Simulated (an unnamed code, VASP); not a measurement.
**Mo in VASP and in the unnamed code**

INCAR

```
PREC = Accurate
ENCUT = 520
EDIFF = 1E-7
ISMEAR = -1
SIGMA = 0.08
LREAL = F
LASPH = T
NELM = 100
ALGO = Normal
ISIF = 2
LWAVE = F
LCHARG = T
LDIPOL = T
IDIPOL = 3
DIPOL = 0.5 0.5 0.500
GGA = PE
LELF = T
LVHAR = T
LVACPOTAV = T
NBANDS = 28
```

File KPOINTS:

```
regular mesh
0
Gamma
  12 12 1
```

Contents of POSCAR:

```
Mo
1.0
    3.1607300689      0.0000000000      0.0000000000
    0.0000000000      3.1607300689      0.0000000000
    0.0000000000      0.0000000000     19.1607000000
Mo
3
Direct
    0.0000000000      0.0000000000      0.4175204959
    0.5000000000      0.5000000000      0.5000000000
    0.0000000000      0.0000000000      0.5824795041
```

Input for the unnamed code:

```yaml
crystal:
  lattice:
    - [3.1607300689, 0.0, 0.0]
    - [0.0, 3.1607300689, 0.0]
    - [0.0, 0.0, 19.1607]
  atoms:
    - { symbol: Mo, position: [0.0, 0.0, 0.4175204959] }
    - { symbol: Mo, position: [0.5, 0.5, 0.5] }
    - { symbol: Mo, position: [0.0, 0.0, 0.5824795041] }
kpoints:
  mp_grid: { grid: [12, 12, 1] }
scf:
  occupations: { method: fermi_dirac, width: 0.08 }
hamiltonian:
  xc: pbe
  pseudopotentials: { kind: all_electron, lapw: { basis_error: 0.001 } }
output:
  forces: true
  stress: true
  eigenvalues: true
  populations: true
  dos: { projected: true, de: 0.2, e_range: [-14, 8] }
efield:
  axis: 3
  amplitude: 0
  dipole_correction: true
```

Alike in both runs: task single point; functional PBE; k mesh 12 × 12 × 1; occupations fermi-dirac, width 0.08 eV; no spin polarisation.

|  | VASP | unnamed code |
| --- | --- | --- |
| version | VASP 6.6.1 | unnamed code |
| potentials or method | VASP PAW PBE potentials, release 64 (Mo_sv), cutoff 520 eV | all-electron LAPW, scalar-relativistic |

```tsv
	VASP	unnamed code	unnamed code less VASP
rms of the force components (eV/Å)	0.644	0.656	+0.0118
```

Atom by atom the forces differ by 0.012 eV/Å (rms over components). The unnamed code ran all-electron here, and VASP with PAW potentials.

Run times:

- unnamed code: 70 s of wall time on 1 thread of an Intel Xeon Platinum 8581C (Emerald Rapids), started by `dft run input.yaml --threads 1 --pin off --max-ram 3584MiB --backend cpu --events-out ev --progress --plain --runs-dir out`.

Each run was timed once on a host shared with other jobs, which can slow it. A run may also have computed things that aren't shown. The unnamed code was a development build.
